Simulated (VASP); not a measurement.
# Sb in VASP: single point with PBE

Aim: the single point of Sb with PBE.

All numbers are computed with VASP 6.6.1; they aren't measurements. Logs are shortened: lines on timing, memory, paths and dates and some standing lists are left out, and cuts for length are marked.

## 1. The cell of the first run

The cell holds a slab with vacuum, 3 atoms: a = 3.388 Å, b = 4.792 Å, c = 24.825 Å, α = 90.00°, β = 90.00°, γ = 90.00°.

## 2. Single point, PBE

INCAR

```
ALGO = Normal
DIPOL = 0.5 0.5 0.500
EDIFF = 1E-6
ENCUT = 400
GGA = PE
GGA_COMPAT = F
IDIPOL = 3
ISIF = 2
ISMEAR = -1
LASPH = T
LCHARG = F
LDIPOL = T
LREAL = F
LWAVE = F
NBANDS = 14
NELM = 120
NELMDL = -8
PREC = Accurate
SIGMA = 0.08
```

KPOINTS

```
k-points
0
Gamma
  10 7 1
```

POSCAR

```
Sb
1.0
    3.3884663842      0.0000000000      0.0000000000
    0.0000000000      4.7920151162      0.0000000000
    0.0000000000      0.0000000000     24.8251000000
Sb
3
Direct
    0.0000000000      0.0000000000      0.4430997856
    0.5000000000      0.5000000000      0.5000000002
    0.0000000000      0.0000000000      0.5569002144
```

Potentials or basis: VASP PAW PBE potentials, release 64 (Sb).

Command:

```
$ cat potpaw_PBE.64/Sb/POTCAR > POTCAR
$ mpirun -np 1 vasp_std > vasp.out
```

OUTCAR:

```text
EDIFF = 1E-6
   ENCUT = 400
   GGA = PE
   ISIF = 2
   ISMEAR = -1
   LASPH = T
   LREAL = F
   NELM = 120
   NELMDL = -8
   PREC = Accurate

 ion  position               nearest neighbor table
   1  0.000  0.000  0.443-   3 2.83   2 3.26   2 3.26   2 3.26   2 3.26
   2  0.500  0.500  0.500-   3 3.26   3 3.26   3 3.26   3 3.26   1 3.26   1 3.26   1 3.26   1 3.26

   3  0.000  0.000  0.557-   1 2.83   2 3.26   2 3.26   2 3.26   2 3.26

  LATTYP: Found a simple orthorhombic cell.
 ALAT       =     3.3884663842
 B/A-ratio  =     1.4142135624
 C/A-ratio  =     7.3263527464

  Lattice vectors:

 A1 = (   3.3884663842,   0.0000000000,   0.0000000000)
 A2 = (   0.0000000000,   4.7920151162,   0.0000000000)
 A3 = (   0.0000000000,   0.0000000000,  24.8251000000)

Analysis of symmetry for initial positions (statically):
=====================================================================
 Subroutine PRICEL returns:
 Original cell was already a primitive cell.

 Routine SETGRP: Setting up the symmetry group for a
 simple orthorhombic supercell.

 Subroutine GETGRP returns: Found  8 space group operations
 (whereof  8 operations were pure point group operations)
 out of a pool of  8 trial point group operations.

The static configuration has the point symmetry D_2h.

Analysis of symmetry for dynamics (positions and initial velocities):
=====================================================================
 Subroutine PRICEL returns:
 Original cell was already a primitive cell.

 Routine SETGRP: Setting up the symmetry group for a
 simple orthorhombic supercell.

 Subroutine GETGRP returns: Found  8 space group operations
 (whereof  8 operations were pure point group operations)
 out of a pool of  8 trial point group operations.

The dynamic configuration has the point symmetry D_2h.

 Subroutine INISYM returns: Found  8 space group operations
 (whereof  8 operations are pure point group operations),
 and found     1 'primitive' translations

----------------------------------------------------------------------------------------

                                     Primitive cell

  volume of cell :     403.0996

  direct lattice vectors                    reciprocal lattice vectors
     3.388466384  0.000000000  0.000000000     0.295118761  0.000000000  0.000000000
     0.000000000  4.792015116  0.000000000     0.000000000  0.208680477  0.000000000
     0.000000000  0.000000000 24.825100000     0.000000000  0.000000000  0.040281812

  length of vectors
     3.388466384  4.792015116 24.825100000     0.295118761  0.208680477  0.040281812

  position of ions in fractional coordinates (direct lattice)
     0.000000000  0.000000000  0.443099786
     0.500000000  0.500000000  0.500000000
     0.000000000  0.000000000  0.556900214

  ion indices of the primitive-cell ions
   primitive index   ion index
                 1           1
                 2           2
                 3           3

----------------------------------------------------------------------------------------

 KPOINTS: k-points

Automatic generation of k-mesh.
 Grid dimensions read from file:
 generate k-points for:   10    7    1

 Generating k-lattice:

  Cartesian coordinates                     Fractional coordinates (reciprocal lattice)
     0.029511876  0.000000000  0.000000000     0.100000000  0.000000000  0.000000000
     0.000000000  0.029811497  0.000000000     0.000000000  0.142857143  0.000000000
     0.000000000  0.000000000  0.040281812     0.000000000  0.000000000  1.000000000

  Length of vectors
     0.029511876  0.029811497  0.040281812

  Shift w.r.t. Gamma in fractional coordinates (k-lattice)
     0.000000000  0.000000000  0.000000000

 Subroutine IBZKPT returns following result:
 ===========================================

 Found     24 irreducible k-points:

 Following reciprocal coordinates:
            Coordinates               Weight
  0.000000  0.000000  0.000000      1.000000
  0.100000  0.000000  0.000000      2.000000
  0.200000  0.000000  0.000000      2.000000
  0.300000  0.000000  0.000000      2.000000
  0.400000  0.000000  0.000000      2.000000
  0.500000  0.000000  0.000000      1.000000
[... 16 lines left out ...]
  0.400000  0.428571  0.000000      4.000000
  0.500000  0.428571  0.000000      2.000000
   k-points           NKPTS =     24   k-points in BZ     NKDIM =     24   number of bands    NBANDS=     14
   number of dos      NEDOS =    301   number of ions     NIONS =      3
   total plane-waves  NPLWV = 124416
   dimension x,y,z NGX =    24 NGY =   32 NGZ =  162
   dimension x,y,z NGXF=    48 NGYF=   64 NGZF=  324
   ions per type =               3
   NGX,Y,Z   is equivalent  to a cutoff of  11.77, 11.10, 10.85 a.u.
   NGXF,Y,Z  is equivalent  to a cutoff of  23.55, 22.20, 21.70 a.u.
 SYSTEM =  unknown system
   PREC   = accura    normal or accurate (medium, high low for compatibility)
   ISTART =      0    job   : 0-new  1-cont  2-samecut
   ICHARG =      2    charge: 1-file 2-atom 10-const
   ISPIN  =      1    spin polarized calculation?
   LNONCOLLINEAR =      F non collinear calculations
   LSORBIT =      F    spin-orbit coupling
   LASPH  =      T    aspherical Exc in radial PAW
   ENCUT  =  400.0 eV  29.40 Ry    5.42 a.u.   5.53  7.81 40.48*2*pi/ulx,y,z
   NELM   =    120;   NELMIN=  2; NELMDL= -8     # of ELM steps
   EDIFF  = 0.1E-05   stopping-criterion for ELM
   LREAL  =      F    real-space projection
   EDIFFG = 0.1E-04   stopping-criterion for IOM
   NSW    =      0    number of steps for IOM
   IBRION =     -1    ionic relax: 0-MD 1-quasi-New 2-CG
   NFREE  =      0    steps in history (QN), initial steepest desc. (CG)
   ISIF   =      2    stress and relaxation
   ISYM   =      2    0-nonsym 1-usesym 2-fastsym
   POTIM  = 0.5000    time-step for ionic-motion
   TEBEG  =    0.0;   TEEND  =   0.0 temperature during run
   PSTRESS=    0.0 pullay stress
   NELECT =      15.0000    total number of electrons
   NUPDOWN=      -1.0000    fix difference up-down
   EMIN   =  10.00;   EMAX   =-10.00  energy-range for DOS
   EFERMI =   0.00;   METHOD = LEGACY
   ISMEAR =    -1;   SIGMA  =   0.08  broadening in eV -4-tet -1-fermi 0-gaus
   EFERMI_NEDOS =   21; number of points for ismear=-14 and -15
   IALGO  =     38    algorithm
   IMIX   =      4    mixing-type and parameters
     AMIX     =   0.40;   BMIX     =  1.00
     AMIX_MAG =   1.60;   BMIX_MAG =  1.00
  volume/ion in A,a.u.               =     134.37       906.75
  Fermi-wavevector in a.u.,A,eV,Ry     =   0.546556  1.032841  4.064376  0.298723
  Thomas-Fermi vector in A             =   1.576417
   LORBIT       =      0    0 simple, 1 ext, 2 COOP (PROOUT), +10 PAW based schemes
   GGA     = PE    functional components
   LHFCALC =     F    Hartree Fock is set to
   AEXX    =    0.0000 exact exchange contribution
   IVDW    =     0    specifies the selected vdW correction
   LEPSILON=     F    determine dielectric tensor
   LRPA    =     F    only Hartree local field effects (RPA)
 non-spin polarized calculation
  energy-cutoff  :      400.00
  volume of cell :      403.10
 maximum number of plane-waves:      7377
 NGX is ok and might be reduce to    24

 dipolmoment           0.000000      0.000000      0.000000 electrons x Angstroem

 number of electron      15.0000003 magnetization

 dipolmoment           0.000000      0.000000     -0.000000 electrons x Angstroem

 Free energy of the ion-electron system (eV)
  ---------------------------------------------------
  ext. energy  EPLUGINS =         0.00000000
  ---------------------------------------------------
  free energy    TOTEN  =       -11.33260871 eV

  energy without entropy =      -11.30573301  energy(sigma->0) =      -11.31917086

 E-fermi :  -1.2565     XC(G=0):  -2.6310

 val. band max:       -1.3643038292   @ k =   0.5000   0.1429   0.0000
 cond. band min:      -1.1709660547   @ k =   0.5000   0.2857   0.0000
 fundamental gap:      0.1933377744
 Fermi energy:        -1.2564893406

 k-point     1 :       0.0000    0.0000    0.0000
  band No.  band energies     occupation
      1     -13.9502      2.00000
      2     -10.5009      2.00000
      3      -8.8430      2.00000
      4      -5.8934      2.00000
      5      -4.4255      2.00000
      6      -2.2415      1.99999
      7      -2.0683      1.99992
      8      -0.7621      0.00413
      9      -0.1300      0.00000
     10       2.0618      0.00000
     11       2.2576      0.00000
     12       2.3773      0.00000
     13       2.5712      0.00000
     14       2.6513      0.00000

 k-point     2 :       0.1000    0.0000    0.0000
  band No.  band energies     occupation
      1     -13.8219      2.00000
      2     -10.3832      2.00000
      3      -8.7983      2.00000
      4      -5.7519      2.00000
      5      -4.3587      2.00000
      6      -2.1927      1.99998
      7      -1.9575      1.99969
      8      -1.7759      1.99697
      9      -0.0320      0.00000
     10       1.3731      0.00000
     11       2.1423      0.00000
     12       2.1870      0.00000
     13       2.6986      0.00000
     14       2.7760      0.00000
[... 343 lines left out ...]
      1     -11.2292      2.00000
      2     -10.0377      2.00000
      3      -8.6715      2.00000
      4      -6.4003      2.00000
      5      -5.7400      2.00000
      6      -3.6163      2.00000
      7      -3.3134      2.00000
      8      -3.0289      2.00000
      9      -0.6749      0.00139
     10       0.7275      0.00000
     11       1.1442      0.00000
     12       1.4490      0.00000
     13       4.0074      0.00000
     14       4.9894      0.00000

 k-point    24 :       0.5000    0.4286    0.0000
  band No.  band energies     occupation
      1     -10.8746      2.00000
      2      -9.7641      2.00000
      3      -8.3974      2.00000
      4      -6.7465      2.00000
      5      -6.5330      2.00000
      6      -4.0913      2.00000
      7      -3.0501      2.00000
      8      -1.9985      1.99981
      9      -1.9365      1.99959
     10       0.6218      0.00000
     11       1.1852      0.00000
     12       1.7259      0.00000
     13       4.3448      0.00000
     14       4.9021      0.00000

------------------------ aborting loop because EDIFF is reached ----------------------------------------

 vacuum level on the upper side and lower side of the slab       (xc-potential included)        -0.047        -0.047

  FORCE on cell =-STRESS in cart. coord.  units (eV):
  Direction    XX          YY          ZZ          XY          YZ          ZX
  --------------------------------------------------------------------------------------
  -------------------------------------------------------------------------------------
  Total        1.1388230      0.8371759      0.0600650      0.0000000      0.0000000      0.0000000
  in kB        4.5264157      3.3274760      0.2387370      0.0000000      0.0000000      0.0000000
  external PRESSURE =       2.6975429 kB  Pullay stress =       0.0000000 kB

 VOLUME and BASIS-vectors are now :
 -----------------------------------------------------------------------------
  energy-cutoff  :      400.00
  volume of cell :      403.10
      direct lattice vectors                 reciprocal lattice vectors
     3.388466384  0.000000000  0.000000000     0.295118761  0.000000000  0.000000000
     0.000000000  4.792015116  0.000000000     0.000000000  0.208680477  0.000000000
     0.000000000  0.000000000 24.825100000     0.000000000  0.000000000  0.040281812

 POSITION                                       TOTAL-FORCE (eV/Angst)
 -----------------------------------------------------------------------------------
      0.00000      0.00000     11.00000         0.000000      0.000000     -0.023754
      1.69423      2.39601     12.41255         0.000000      0.000000      0.000000
      0.00000      0.00000     13.82510         0.000000      0.000000      0.023754
 -----------------------------------------------------------------------------------
    total drift:                                0.000000     -0.000000     -0.000002

  FREE ENERGIE OF THE ION-ELECTRON SYSTEM (eV)
  ---------------------------------------------------
  free  energy   TOTEN  =       -11.3326087058 eV

  energy  without entropy=      -11.3057330099  energy(sigma->0) =      -11.31917086

 vacuum level on the upper side and lower side of the slab         2.387         2.387
```

Run time: 88 s. Hardware: 1 thread of Intel Xeon 8481C, shared host; peak memory 0.36 GiB.

Results:

```yaml
Free_energy: -11.3326 eV
Largest_force: 0.024 eV/Å
Band_gap_on_the_k_mesh: zero (an odd number of electrons rules out a gap without spin polarisation)
```

Forces on the atoms (eV/Å):
```
Sb   0.000  0.000 -0.024
Sb   0.000  0.000  0.000
Sb   0.000  0.000  0.024
```

Caveat: spin-orbit coupling is left out, which moves the levels of the heavy elements; an odd number of electrons without spin polarisation forces a metal; a magnetic or distorted state may lie lower.

The gap in the log of VASP goes by the Fermi energy; the results here count the filled bands.